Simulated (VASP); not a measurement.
# WS2 (v_n3.pb) in VASP: single point with PBEsol+D3(BJ)

Aim: the single point of WS2 (v_n3.pb) with PBEsol+D3(BJ).

Program: VASP 6.6.1. These are calculated values, not measurements. Logs are shortened: lines on timing, memory, paths and dates and some standing lists are left out, and cuts for length are marked.

**1. The cell of the first run**

The cell holds a slab with vacuum, 3 atoms: a = 3.124 Å, b = 3.124 Å, c = 24.970 Å, α = 90.00°, β = 90.00°, γ = 120.00°.

**2. Single point, PBEsol+D3(BJ)**

INCAR

```
SYSTEM = WS2
PREC = Accurate
ENCUT = 400
EDIFF = 1E-6
ISMEAR = 0
SIGMA = 0.04
LREAL = .FALSE.
LASPH = .TRUE.
NELM = 120
ALGO = Normal
ISIF = 2
LWAVE = .FALSE.
LCHARG = .FALSE.
LDIPOL = .TRUE.
IDIPOL = 3
DIPOL = 0.5 0.5 0.644
GGA = PS
IVDW = 12
NBANDS = 20
GGA_COMPAT = .FALSE.
NELMDL = -8
```

KPOINTS

```
regular mesh
0
G
  12 12 1
  0 0 0
```

POSCAR

```
WS2
1.0
    3.1238466767      0.0000000000      0.0000000000
   -1.5619233384      2.7053305796      0.0000000000
    0.0000000000      0.0000000000     24.9702564870
S W
2 1
Direct
    0.6666666667      0.3333333333      0.5796397226
    0.6666666667      0.3333333333      0.7068955597
    0.0000000000      1.0000000000      0.6441403988
```

Potentials or basis: VASP PAW PBE potentials, release 64 (S, W_sv).

Started as:

```sh
$ cat potpaw_PBE.64/S/POTCAR potpaw_PBE.64/W_sv/POTCAR > POTCAR
$ mpirun -np 1 vasp_std > vasp.out
```

OUTCAR:

```text
SYSTEM = WS2
   PREC = Accurate
   ENCUT = 400
   EDIFF = 1E-6
   ISMEAR = 0
   LREAL = .FALSE.
   LASPH = .TRUE.
   NELM = 120
   ISIF = 2
   GGA = PS
   IVDW = 12
   NELMDL = -8
 IVDW          = 12

 ion  position               nearest neighbor table
   1  0.667  0.333  0.580-   3 2.42   3 2.42   3 2.42
   2  0.667  0.333  0.707-   3 2.39   3 2.39   3 2.39
   3  0.000  0.000  0.644-   2 2.39   2 2.39   2 2.39   1 2.42   1 2.42   1 2.42

  LATTYP: Found a hexagonal cell.
 ALAT       =     3.1238466767
 C/A-ratio  =     7.9934321595

  Lattice vectors:

 A1 = (   3.1238466767,   0.0000000000,   0.0000000000)
 A2 = (  -1.5619233384,   2.7053305796,   0.0000000000)
 A3 = (   0.0000000000,   0.0000000000,  24.9702564870)

Analysis of symmetry for initial positions (statically):
=====================================================================
 Subroutine PRICEL returns:
 Original cell was already a primitive cell.

 Routine SETGRP: Setting up the symmetry group for a
 hexagonal supercell.

 Subroutine GETGRP returns: Found  6 space group operations
 (whereof  6 operations were pure point group operations)
 out of a pool of 24 trial point group operations.

The static configuration has the point symmetry C_3v.

Analysis of symmetry for dynamics (positions and initial velocities):
=====================================================================
 Subroutine PRICEL returns:
 Original cell was already a primitive cell.

 Routine SETGRP: Setting up the symmetry group for a
 hexagonal supercell.

 Subroutine GETGRP returns: Found  6 space group operations
 (whereof  6 operations were pure point group operations)
 out of a pool of 24 trial point group operations.

The dynamic configuration has the point symmetry C_3v.

 Subroutine INISYM returns: Found  6 space group operations
 (whereof  6 operations are pure point group operations),
 and found     1 'primitive' translations

----------------------------------------------------------------------------------------

                                     Primitive cell

  volume of cell :     211.0246

  direct lattice vectors                    reciprocal lattice vectors
     3.123846677  0.000000000  0.000000000     0.320118144  0.184820297  0.000000000
    -1.561923338  2.705330580  0.000000000     0.000000000  0.369640593  0.000000000
     0.000000000  0.000000000 24.970256487     0.000000000  0.000000000  0.040047646

  length of vectors
     3.123846677  3.123846677 24.970256487     0.369640593  0.369640593  0.040047646

  position of ions in fractional coordinates (direct lattice)
     0.666666667  0.333333333  0.579639723
     0.666666667  0.333333333  0.706895560
     0.000000000  0.000000000  0.644140399

  ion indices of the primitive-cell ions
   primitive index   ion index
                 1           1
                 2           2
                 3           3

----------------------------------------------------------------------------------------

 KPOINTS: regular mesh

Automatic generation of k-mesh.
 Grid dimensions read from file:
 generate k-points for:   12   12    1

 Generating k-lattice:

  Cartesian coordinates                     Fractional coordinates (reciprocal lattice)
     0.026676512  0.015401691  0.000000000     0.083333333 -0.000000000  0.000000000
     0.000000000  0.030803383  0.000000000     0.000000000  0.083333333  0.000000000
     0.000000000  0.000000000  0.040047646     0.000000000  0.000000000  1.000000000

  Length of vectors
     0.030803383  0.030803383  0.040047646

  Shift w.r.t. Gamma in fractional coordinates (k-lattice)
     0.000000000  0.000000000  0.000000000

 Subroutine IBZKPT returns following result:
 ===========================================

 Found     19 irreducible k-points:

 Following reciprocal coordinates:
            Coordinates               Weight
  0.000000  0.000000  0.000000      1.000000
  0.083333  0.000000  0.000000      6.000000
  0.166667  0.000000  0.000000      6.000000
  0.250000  0.000000  0.000000      6.000000
  0.333333  0.000000  0.000000      6.000000
  0.416667  0.000000  0.000000      6.000000
[... 11 lines left out ...]
  0.333333  0.250000  0.000000     12.000000
  0.333333  0.333333  0.000000      2.000000
   k-points           NKPTS =     19   k-points in BZ     NKDIM =     19   number of bands    NBANDS=     20
   number of dos      NEDOS =    301   number of ions     NIONS =      3
   total plane-waves  NPLWV =  67200
   dimension x,y,z NGX =    20 NGY =   20 NGZ =  168
   dimension x,y,z NGXF=    40 NGYF=   40 NGZF=  336
   ions per type =               2   1
   NGX,Y,Z   is equivalent  to a cutoff of  10.64, 10.64, 11.19 a.u.
   NGXF,Y,Z  is equivalent  to a cutoff of  21.29, 21.29, 22.37 a.u.
 SYSTEM =  WS2
   PREC   = accura    normal or accurate (medium, high low for compatibility)
   ISTART =      0    job   : 0-new  1-cont  2-samecut
   ICHARG =      2    charge: 1-file 2-atom 10-const
   ISPIN  =      1    spin polarized calculation?
   LNONCOLLINEAR =      F non collinear calculations
   LSORBIT =      F    spin-orbit coupling
   LASPH  =      T    aspherical Exc in radial PAW
   ENCUT  =  400.0 eV  29.40 Ry    5.42 a.u.   5.09  5.09 40.72*2*pi/ulx,y,z
   NELM   =    120;   NELMIN=  2; NELMDL= -8     # of ELM steps
   EDIFF  = 0.1E-05   stopping-criterion for ELM
   LREAL  =      F    real-space projection
   EDIFFG = 0.1E-04   stopping-criterion for IOM
   NSW    =      0    number of steps for IOM
   IBRION =     -1    ionic relax: 0-MD 1-quasi-New 2-CG
   NFREE  =      0    steps in history (QN), initial steepest desc. (CG)
   ISIF   =      2    stress and relaxation
   ISYM   =      2    0-nonsym 1-usesym 2-fastsym
   POTIM  = 0.5000    time-step for ionic-motion
   TEBEG  =    0.0;   TEEND  =   0.0 temperature during run
   PSTRESS=    0.0 pullay stress
   NELECT =      26.0000    total number of electrons
   NUPDOWN=      -1.0000    fix difference up-down
   EMIN   =  10.00;   EMAX   =-10.00  energy-range for DOS
   EFERMI =   0.00;   METHOD = LEGACY
   ISMEAR =     0;   SIGMA  =   0.04  broadening in eV -4-tet -1-fermi 0-gaus
   EFERMI_NEDOS =   21; number of points for ismear=-14 and -15
   IALGO  =     38    algorithm
   IMIX   =      4    mixing-type and parameters
     AMIX     =   0.40;   BMIX     =  1.00
     AMIX_MAG =   1.60;   BMIX_MAG =  1.00
  volume/ion in A,a.u.               =      70.34       474.69
  Fermi-wavevector in a.u.,A,eV,Ry     =   0.814620  1.539408  9.028898  0.663605
  Thomas-Fermi vector in A             =   1.924560
   LORBIT       =      0    0 simple, 1 ext, 2 COOP (PROOUT), +10 PAW based schemes
   GGA     = PS    functional components
   LHFCALC =     F    Hartree Fock is set to
   AEXX    =    0.0000 exact exchange contribution
   IVDW    =    12    specifies the selected vdW correction
   LEPSILON=     F    determine dielectric tensor
   LRPA    =     F    only Hartree local field effects (RPA)
 non-spin polarized calculation
 Gauss-broadening in eV      SIGMA  =   0.04
  energy-cutoff  :      400.00
  volume of cell :      211.02
 maximum number of plane-waves:      3869
   NGX = 11   NGY = 11   NGZ = 81

 dipolmoment           0.000000      0.000000     -0.001273 electrons x Angstroem

 number of electron      26.0000008 magnetization

 dipolmoment           0.000000      0.000000      0.001072 electrons x Angstroem

 Free energy of the ion-electron system (eV)
  ---------------------------------------------------
  ext. energy  EPLUGINS =         0.00000000
  ---------------------------------------------------
  free energy    TOTEN  =       -25.23112923 eV

  energy without entropy =      -25.23112923  energy(sigma->0) =      -25.23112923

 E-fermi :  -2.0958     XC(G=0):  -3.1756

 val. band max:       -2.5265781398   @ k =   0.3333   0.3333   0.0000
 cond. band min:      -0.6067759578   @ k =   0.1667   0.1667   0.0000
 fundamental gap:      1.9198021820
 Fermi energy:        -2.0958318212

 k-point     1 :       0.0000    0.0000    0.0000
  band No.  band energies     occupation
      1     -76.4328      2.00000
      2     -40.7214      2.00000
      3     -40.4967      2.00000
      4     -40.4967      2.00000
      5     -17.4436      2.00000
      6     -15.8130      2.00000
[... 12 lines left out ...]
     19       2.8411      0.00000
     20       3.1456      0.00000

 k-point     2 :       0.0833    0.0000    0.0000
  band No.  band energies     occupation
      1     -76.4314      2.00000
      2     -40.7164      2.00000
      3     -40.5245      2.00000
      4     -40.5031      2.00000
      5     -17.3201      2.00000
      6     -15.7644      2.00000
[... 12 lines left out ...]
     19       2.9860      0.00000
     20       3.3962      0.00000

 k-point     3 :       0.1667    0.0000    0.0000
  band No.  band energies     occupation
      1     -76.4273      2.00000
      2     -40.7026      2.00000
      3     -40.6001      2.00000
      4     -40.5206      2.00000
      5     -16.9675      2.00000
      6     -15.6262      2.00000
[... 12 lines left out ...]
     19       3.4050      0.00000
     20       3.8610      0.00000

 k-point     4 :       0.2500    0.0000    0.0000
  band No.  band energies     occupation
      1     -76.4218      2.00000
      2     -40.7019      2.00000
      3     -40.6837      2.00000
      4     -40.5445      2.00000
      5     -16.4408      2.00000
      6     -15.4214      2.00000
[... 314 lines left out ...]
 k-point    18 :       0.3333    0.2500    0.0000
  band No.  band energies     occupation
      1     -76.4088      2.00000
      2     -40.8304      2.00000
      3     -40.7100      2.00000
      4     -40.6389      2.00000
      5     -14.8837      2.00000
      6     -14.7560      2.00000
[... 12 lines left out ...]
     19       5.3103      0.00000
     20       6.6518      0.00000

 k-point    19 :       0.3333    0.3333    0.0000
  band No.  band energies     occupation
      1     -76.4081      2.00000
      2     -40.7975      2.00000
      3     -40.7599      2.00000
      4     -40.6364      2.00000
      5     -14.7999      2.00000
      6     -14.6827      2.00000
[... 12 lines left out ...]
     19       4.7346      0.00000
     20       6.8307      0.00000

------------------------ aborting loop because EDIFF is reached ----------------------------------------

 vacuum level on the upper side and lower side of the slab       (xc-potential included)         0.003        -0.020

 Edisp (eV)   -0.75502

 E8    (eV) :    -0.5089

  FORCE on cell =-STRESS in cart. coord.  units (eV):
  Direction    XX          YY          ZZ          XY          YZ          ZX
  --------------------------------------------------------------------------------------
  -------------------------------------------------------------------------------------
  Total      -0.33134    -0.33134    -1.00073     0.00000     0.00000    -0.00000
  in kB      -2.51566    -2.51566    -7.59789     0.00000     0.00000    -0.00000
  external pressure =       -4.21 kB  Pullay stress =        0.00 kB

 VOLUME and BASIS-vectors are now :
 -----------------------------------------------------------------------------
  energy-cutoff  :      400.00
  volume of cell :      211.02
      direct lattice vectors                 reciprocal lattice vectors
     3.123846677  0.000000000  0.000000000     0.320118144  0.184820297  0.000000000
    -1.561923338  2.705330580  0.000000000     0.000000000  0.369640593  0.000000000
     0.000000000  0.000000000 24.970256487     0.000000000  0.000000000  0.040047646

 POSITION                                       TOTAL-FORCE (eV/Angst)
 -----------------------------------------------------------------------------------
      1.56192      0.90178     14.47375         0.000000      0.000000      0.660820
      1.56192      0.90178     17.65136        -0.000000     -0.000000      0.058501
      0.00000      0.00000     16.08435        -0.000000      0.000000     -0.719321
 -----------------------------------------------------------------------------------
    total drift:                                0.000000     -0.000000      0.000358

  FREE ENERGIE OF THE ION-ELECTRON SYSTEM (eV)
  ---------------------------------------------------
  free  energy   TOTEN  =       -25.9861492496 eV

  energy  without entropy=      -25.9861492496  energy(sigma->0) =      -25.98614925

 vacuum level on the upper side and lower side of the slab         3.133         3.109
```

Wall time 58 s (1 thread of Intel Xeon Platinum 8375C at 2.90GHz (Ice Lake), shared host); peak memory 0.25 GiB.

Results:

| Item | Value |
| --- | --- |
| Free energy | -25.9861 eV |
| Largest force | 0.719 eV/Å |
| Band gap on the k mesh | 1.92 eV, indirect (least direct gap 2.08 eV) |
| Dispersion energy per atom | -0.252 eV |

Forces on the atoms (eV/Å):
```
S    0.000  0.000  0.661
S    0.000  0.000  0.059
W    0.000  0.000 -0.719
```

Caveat: the PAW data sets were made with another functional, which shifts forces and pressure a little; spin-orbit coupling is left out, which moves the levels of the heavy elements.
